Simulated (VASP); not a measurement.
# BaTiO3 (Amm2) in VASP: vibrations by perturbation theory with PBE

Aim: the vibrations by perturbation theory of BaTiO3 with PBE.

All numbers are computed with VASP 6.6.1; they aren't measurements. Logs are shortened: lines on timing, memory, paths and dates and some standing lists are left out, and cuts for length are marked.

## Step 1: The cell of the first run

The structure is orthorhombic, space group Amm2 (No. 38). The conventional cell has a = 4.007 Å, b = 5.747 Å, c = 5.774 Å, α = 90.00°, β = 90.00°, γ = 90.00°. Ba (site symmetry mm2) has 12 O at 2.79 to 2.98 Å and 8 Ti at 3.46 to 3.57 Å within 3.7 Å. Within 2.5 Å of Ti (site symmetry mm2) lie 6 O at 1.89 to 2.19 Å. Within 2.5 Å of O (site symmetry m) lie 2 Ti at 1.89 to 2.19 Å. Within 3.0 Å of O (site symmetry mm2) lie 2 Ti at 2.01 Å and 4 Ba at 2.79 to 2.98 Å and 8 O at 2.83 to 2.88 Å.

## Step 2: Vibrations by perturbation theory, PBE

File INCAR:

```
  PREC = Accurate
  ENCUT = 600
  EDIFF = 1E-8
  ISMEAR = 0
  SIGMA = 0.01
  LREAL = F
  LASPH = T
  NELM = 120
  ALGO = Normal
  ISIF = 2
  LWAVE = F
  LCHARG = F
  GGA = PE
  NBANDS = 28
  IBRION = 8
  NSW = 1
  LEPSILON = T
  GGA_COMPAT = F
```

File KPOINTS:

```
regular mesh
0
Gamma
  4 4 4
```

File POSCAR:

```
BaTiO3
1.0
    4.0071818557      0.0000000000      0.0000000000
    0.0000000000      2.8735952606      2.8869812642
    0.0000000000     -2.8735952606      2.8869812642
Ba Ti O
1 1 3
Direct
    0.0000000000      0.0048292291      0.0048292291
    0.5000000000      0.5166595456      0.5166595456
    0.5000000000      0.9796706308      0.4905170277
    0.5000000000      0.4905170277      0.9796706308
    0.0000000000      0.4882235670      0.4882235670
```

Potentials or basis: VASP PAW PBE potentials, release 64 (Ba_sv, Ti_sv, O).

The run is started by

```bash
cat potpaw_PBE.64/Ba_sv/POTCAR potpaw_PBE.64/Ti_sv/POTCAR potpaw_PBE.64/O/POTCAR > POTCAR
mpirun -np 1 vasp_std > vasp.out
```

OUTCAR:

```text
PREC = Accurate
   ENCUT = 600
   EDIFF = 1E-8
   ISMEAR = 0
   LREAL = F
   LASPH = T
   NELM = 120
   ISIF = 2
   GGA = PE
   IBRION = 8
   NSW = 1
   LEPSILON = T

 ion  position               nearest neighbor table
   1  0.000  0.005  0.005-   5 2.79   4 2.82   3 2.82   3 2.82   4 2.82   5 2.88   5 2.88   4 2.90
                             3 2.90   3 2.90   4 2.90   5 2.98   2 3.46   2 3.46   2 3.50   2 3.50
   2  0.500  0.517  0.517-   3 1.89   4 1.89   5 2.01   5 2.01   3 2.19   4 2.19   1 3.46   1 3.46
                             1 3.50   1 3.50   1 3.50   1 3.50   1 3.57   1 3.57
   3  0.500  0.980  0.491-   2 1.89   2 2.19   1 2.82   1 2.82   1 2.90   1 2.90
   4  0.500  0.491  0.980-   2 1.89   2 2.19   1 2.82   1 2.82   1 2.90   1 2.90
   5  0.000  0.488  0.488-   2 2.01   2 2.01   1 2.79   1 2.88   1 2.88   1 2.98

  LATTYP: Found a base centered orthorhombic cell.
 ALAT       =     5.7471905212
 B/A-ratio  =     1.0046582773
 C/A-ratio  =     0.6972418682

  Lattice vectors:

 A1 = (   0.0000000000,   2.8735952606,  -2.8869812642)
 A2 = (   0.0000000000,   2.8735952606,   2.8869812642)
 A3 = (   4.0071818557,   0.0000000000,   0.0000000000)

Analysis of symmetry for initial positions (statically):
=====================================================================
 Subroutine PRICEL returns:
 Original cell was already a primitive cell.

 Routine SETGRP: Setting up the symmetry group for a
 base centered orthorhombic supercell.

 Subroutine GETGRP returns: Found  4 space group operations
 (whereof  4 operations were pure point group operations)
 out of a pool of  8 trial point group operations.

The static configuration has the point symmetry C_2v.

Analysis of symmetry for dynamics (positions and initial velocities):
=====================================================================
 Subroutine PRICEL returns:
 Original cell was already a primitive cell.

 Routine SETGRP: Setting up the symmetry group for a
 base centered orthorhombic supercell.

 Subroutine GETGRP returns: Found  4 space group operations
 (whereof  4 operations were pure point group operations)
 out of a pool of  8 trial point group operations.

The dynamic configuration has the point symmetry C_2v.

 Subroutine INISYM returns: Found  4 space group operations
 (whereof  4 operations are pure point group operations),
 and found     1 'primitive' translations

----------------------------------------------------------------------------------------

                                     Primitive cell

  volume of cell :      66.4873

  direct lattice vectors                    reciprocal lattice vectors
     4.007181856  0.000000000  0.000000000     0.249551938  0.000000000  0.000000000
     0.000000000  2.873595261  2.886981264     0.000000000  0.173998060  0.173191287
     0.000000000 -2.873595261  2.886981264     0.000000000 -0.173998060  0.173191287

  length of vectors
     4.007181856  4.073353722  4.073353722     0.249551938  0.245500604  0.245500604

[... 871 lines left out ...]

 INTERNAL STRAIN TENSOR  FOR ION    5  DIRECTION 3   (eV/Angst):
 -----------------------------------------------------------------------------
     3.31822  0.00000  0.00000
     0.00000  0.62615  0.00000
     0.00000  0.00000 -1.91528

 MACROSCOPIC STATIC DIELECTRIC TENSOR (including local field effects in DFT)
 ------------------------------------------------------
           6.254557     0.000000     0.000000
           0.000000     6.115663     0.000000
           0.000000     0.000000     5.693597
 ------------------------------------------------------

 PIEZOELECTRIC TENSOR (including local field effects)  for field in x, y, z        (e  Angst)
          XX          YY          ZZ          XY          YZ          ZX
  --------------------------------------------------------------------------------
  x     0.00000     0.00000     0.00000     0.00000     0.00000     0.42151
  y     0.00000     0.00000     0.00000     0.00000    -0.16726     0.00000
  z     0.88317     0.30053     1.12835     0.00000     0.00000     0.00000

 PIEZOELECTRIC TENSOR (including local field effects)  for field in x, y, z        (C/m^2)
          XX          YY          ZZ          XY          YZ          ZX
  --------------------------------------------------------------------------------
  x     0.00000     0.00000     0.00000     0.00000     0.00000     0.10157
  y     0.00000     0.00000     0.00000     0.00000    -0.04031     0.00000
  z     0.21282     0.07242     0.27190     0.00000     0.00000     0.00000

 BORN EFFECTIVE CHARGES (including local field effects) (in |e|, cummulative output)
 ---------------------------------------------------------------------------------
 ion    1
    1     2.70669     0.00000     0.00000
    2     0.00000     2.81717     0.00000
    3     0.00000     0.00000     2.76108
 ion    2
    1     7.00320     0.00000     0.00000
    2     0.00000     6.51362     0.00000
    3     0.00000     0.00000     5.64261
 ion    3
    1    -2.03944     0.00000     0.00000
    2     0.00000    -3.68338    -1.63167
    3     0.00000    -1.45094    -3.21885
 ion    4
    1    -2.03944     0.00000     0.00000
    2     0.00000    -3.68338     1.63167
    3     0.00000     1.45094    -3.21885
 ion    5
    1    -5.63101     0.00000     0.00000
    2     0.00000    -1.96404     0.00000
    3     0.00000     0.00000    -1.96598

 INTERNAL STRAIN TENSOR FOR ION    5 for displacements in x,y,z  (eV/Angst):
          X           Y           Z          XY          YZ          ZX
  --------------------------------------------------------------------------------
  x     0.00000     0.00000     0.00000     0.00000     0.00000     0.44400
  y     0.00000     0.00000     0.00000     0.00000     0.75981     0.00000
  z     3.31822     0.62615    -1.91528     0.00000     0.00000     0.00000

 SECOND DERIVATIVES (NOT SYMMETRIZED)
 ------------------------------------
               1X          1Y          1Z          2X          2Y          2Z          3X          3Y          3Z          4X          4Y          4Z          5X          5Y          5Z
  1X    -5.821925    0.000000    0.000000    3.078539    0.000000    0.000000    0.781882    0.000000    0.000000    0.781882    0.000000    0.000000    1.179622    0.000000    0.000000
  1Y     0.000000   -5.635952    0.000000    0.000000    3.508761    0.000000    0.000000    0.847179    0.131404    0.000000    0.847179   -0.131404    0.000000    0.432832    0.000000
  1Z     0.000000    0.000000   -5.695277    0.000000    0.000000    3.323140    0.000000    0.127757    0.865455    0.000000   -0.127757    0.865455    0.000000    0.000000    0.641227
  2X     3.083995    0.000000    0.000000   -0.063023    0.000000    0.000000    0.788941    0.000000    0.000000    0.788941    0.000000    0.000000   -4.598854    0.000000    0.000000
  2Y     0.000000    3.506775    0.000000    0.000000   -5.959254    0.000000    0.000000    0.481895   -0.999359    0.000000    0.481895    0.999359    0.000000    1.488689    0.000000
  2Z     0.000000    0.000000    3.326902    0.000000    0.000000   -8.580149    0.000000   -0.056586    1.766781    0.000000    0.056586    1.766781    0.000000    0.000000    1.719685
  3X     0.781553    0.000000    0.000000    0.779106    0.000000    0.000000   -5.378173    0.000000    0.000000   -0.470438    0.000000    0.000000    4.287952    0.000000    0.000000
  3Y     0.000000    0.851420    0.126983    0.000000    0.476885   -0.039432    0.000000   -7.581176   -1.889195    0.000000    4.578212   -0.476081    0.000000    1.674659    2.277726
  3Z     0.000000    0.129255    0.870210    0.000000   -0.994638    1.775200    0.000000   -1.878888   -7.143287    0.000000    0.479034    2.787389    0.000000    2.265236    1.710488
  4X     0.781553    0.000000    0.000000    0.779106    0.000000    0.000000   -0.470438    0.000000    0.000000   -5.378173    0.000000    0.000000    4.287952    0.000000    0.000000
  4Y     0.000000    0.851420   -0.126983    0.000000    0.476885    0.039432    0.000000    4.578212    0.476081    0.000000   -7.581176    1.889195    0.000000    1.674659   -2.277726
  4Z     0.000000   -0.129255    0.870210    0.000000    0.994638    1.775200    0.000000   -0.479034    2.787389    0.000000    1.878888   -7.143287    0.000000   -2.265236    1.710488
  5X     1.175400    0.000000    0.000000   -4.562087    0.000000    0.000000    4.286042    0.000000    0.000000    4.286042    0.000000    0.000000   -5.185397    0.000000    0.000000
  5Y     0.000000    0.436130    0.000000    0.000000    1.479340    0.000000    0.000000    1.677442    2.270912    0.000000    1.677442   -2.270912    0.000000   -5.270354    0.000000
  5Z     0.000000    0.000000    0.638208    0.000000    0.000000    1.718184    0.000000    2.286547    1.715284    0.000000   -2.286547    1.715284    0.000000    0.000000   -5.786960

 Eigenvectors and eigenvalues of the dynamical matrix
 ----------------------------------------------------

   1 f  =   14.873648 THz    93.453888 2PiTHz  496.131502 cm-1    61.512439 meV
             X         Y         Z           dx          dy          dz
      0.000000  0.000000  0.027884     0.000000    0.000000    0.006542
      2.003591  0.000000  2.983173    -0.000000   -0.000000   -0.000649
      2.003591  1.405629  4.244404     0.000000   -0.611427   -0.211039
      2.003591 -1.405629  4.244404     0.000000    0.611427   -0.211039
      0.000000  0.000000  2.818985    -0.000000    0.000000    0.403974
[... 105 lines left out ...]
  15 f/i=    5.450827 THz    34.248559 2PiTHz  181.820034 cm-1    22.542801 meV
             X         Y         Z           dx          dy          dz
      0.000000  0.000000  0.027884     0.005634    0.000000   -0.000000
      2.003591  0.000000  2.983173     0.680733    0.000000    0.000000
      2.003591  1.405629  4.244404    -0.292662    0.000000    0.000000
      2.003591 -1.405629  4.244404    -0.292662    0.000000   -0.000000
      0.000000  0.000000  2.818985    -0.604375    0.000000   -0.000000

--------------------------------------------------------------------------------------------------------

 MACROSCOPIC STATIC DIELECTRIC TENSOR IONIC CONTRIBUTION
 ------------------------------------------------------
           0.696772     0.000000     0.000000
           0.000000    60.814723     0.000000
           0.000000     0.000000    26.026033
 ------------------------------------------------------

 ELASTIC MODULI CONTR FROM IONIC RELAXATION (kBar)
 Direction    XX          YY          ZZ          XY          YZ          ZX
 --------------------------------------------------------------------------------
 XX         -83.0293   -109.1765   -133.6185      0.0000     -0.0000     -0.0000
 YY        -109.1765   -765.7705   -813.7586      0.0000     -0.0000     -0.0000
 ZZ        -133.6185   -813.7586  -1002.4032      0.0000     -0.0000     -0.0000
 XY           0.0000      0.0000      0.0000     -2.1859     -0.0000     -0.0000
 YZ          -0.0000     -0.0000     -0.0000     -0.0000   -888.2520     -0.0000
 ZX          -0.0000     -0.0000     -0.0000     -0.0000     -0.0000    -15.4950
 --------------------------------------------------------------------------------

 PIEZOELECTRIC TENSOR IONIC CONTR  for field in x, y, z        (C/m^2)
          XX          YY          ZZ          XY          YZ          ZX
  --------------------------------------------------------------------------------
  x     0.00000     0.00000     0.00000     0.00000     0.00000     0.03104
  y    -0.00000     0.00000     0.00000     0.00000     6.59515     0.00000
  z     0.55439     3.33311     4.54747    -0.00000     0.00000     0.00000
```

Run time: 58 min. Hardware: 1 thread of Oxide Virtual Turin-like, shared host; peak memory 0.43 GiB.

What came out:

* Electronic dielectric tensor (diagonal): 6.25, 6.12, 5.69
* Born charges (mean of the diagonal): Ba +2.76; Ti +6.39; O -2.98, -3.19 (each value once) e
* Highest phonon frequency at Γ, LO-TO splitting left out: 496 cm⁻¹
* Most unstable mode: 182i cm⁻¹

Phonon frequencies in cm⁻¹ (negative: imaginary):
| q point | frequencies |
| --- | --- |
| (0.000, 0.000, 0.000) | -182 0 0 0 160 165 167 206 276 279 289 300 452 457 496 |

Electronic dielectric tensor:
```
6.25 0.00 0.00
0.00 6.12 0.00
0.00 0.00 5.69
```

Born effective charge tensors (e):
atom 1, Ba
```
2.71 0.00 0.00
0.00 2.82 0.00
0.00 0.00 2.76
```
atom 2, Ti
```
7.00 0.00 0.00
0.00 6.51 0.00
0.00 0.00 5.64
```
atom 3, O
```
-2.04  0.00  0.00
 0.00 -3.68 -1.63
 0.00 -1.45 -3.22
```
atom 4, O
```
-2.04  0.00  0.00
 0.00 -3.68  1.63
 0.00  1.45 -3.22
```
atom 5, O
```
-5.63  0.00  0.00
 0.00 -1.96  0.00
 0.00  0.00 -1.97
```

Caveat: the k points lie up to 0.39 Å⁻¹ apart; some modes are imaginary; spin-orbit coupling is left out, which moves the levels of the heavy elements.
